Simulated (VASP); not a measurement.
Runs of VASP 6.6.1 on BN. The cells are those of the table. 

```csv
cell,gap on the mesh (eV),pressure (GPa),largest force (eV/Å)
"a = 3.567, b = 2.508, c = 8.894 Å, angles 77.8, 82.4, 69.4°, 8 atoms",2.23,20.6,23.22
"a = 3.567, b = 2.508, c = 8.955 Å, angles 80.6, 76.6, 69.4°, 8 atoms",none,-7.2,2.10
"a = 3.567, b = 2.508, c = 8.756 Å, angles 83.1, 84.2, 69.4°, 8 atoms",(b),52.3,70.69
"a = 3.567, b = 2.508, c = 8.756 Å, angles 87.3, 82.2, 69.4°, 8 atoms",none,(a),5.01
"a = 3.567, b = 2.508, c = 8.696 Å, angles 88.6, 86.1, 69.4°, 8 atoms",3.38,-1.5,5.26
```

Alike in all rows: task single point; level PBE+D3(BJ); potentials or basis VASP PAW PBE potentials, release 64 (B, N); no spin polarisation; k mesh 7 × 9 × 3; cutoff (eV) 520; smearing gaussian 0.05 eV.

Q: Estimate the missing entries.

A: (a) -5.8; (b) 3.32.

Caveats: forces of over 1 eV/Å act on the atoms, so gaps and moduli don't describe the material at rest; semilocal functionals underestimate gaps, and a narrow one can read as zero (at least some runs); the stress differs along the axes, from 10 to 28 GPa (at least some runs); the stress differs along the axes, from -24 to 2 GPa (at least some runs); atoms lie so close that the PAW spheres overlap strongly, which falsifies energies and pressures (at least some runs); the stress differs along the axes, from 16 to 93 GPa (at least some runs); the stress differs along the axes, from -19 to 4 GPa (at least some runs).

A k mesh can miss the band edges.

A gap of «none» marks levels without a gap at the run's occupations.

Time and hardware: 5 timed runs behind this (PBE+D3(BJ) single point; inputs of 8 atoms) took 81 to 98 s of wall time each (median 87 s), on one MPI rank of Intel Xeon 6975P-C (Granite Rapids). Launch command: `mpirun -np 1 vasp_std > vasp.out`. The hosts were shared, so the times are rough.
